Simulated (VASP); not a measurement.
## Nb: single point with PBE

Nb:

```
Nb
1.0
     4.22560    0.00000    0.00000
     0.00000    4.22560    0.00000
     0.00000    0.00000    4.22560
Nb
4
Cartesian
  0.0000 0.0000 0.0000
  0.0000 2.1128 2.1128
  2.1128 0.0000 2.1128
  2.1128 2.1128 0.0000
```

This isn't the form of Nb at room conditions, which is bcc.

- Program: VASP 6.6.1
- Task: single point
- Functional: PBE
- Potentials or basis: VASP PAW PBE potentials, release 64 (Nb_sv)
- Cutoff: 500 eV
- k mesh: 5 × 5 × 5
- Occupations: fermi-dirac, width 0.05 eV
- Spin: no spin polarisation
- Dipole correction: no
- Further INCAR settings: ALGO = Normal; EDIFF = 1e-06; NBANDS = 34

- Pressure: -0.4 GPa
- Band gap on the k mesh: zero (bands 26 and 27 overlap by 1.26 eV)

Levels at points of the mesh, in eV from the Fermi level:
```csv
k point,band 22,band 23,band 24,band 25,band 26,band 27,band 28,band 29
"(0.00, 0.00, 0.00)",-3.24,-3.24,0.16,0.16,0.16,2.73,2.73,3.61
```

Wall time 22 s on 1 thread of Intel Xeon 8481C, on a shared host, peak memory 0.17 GiB.
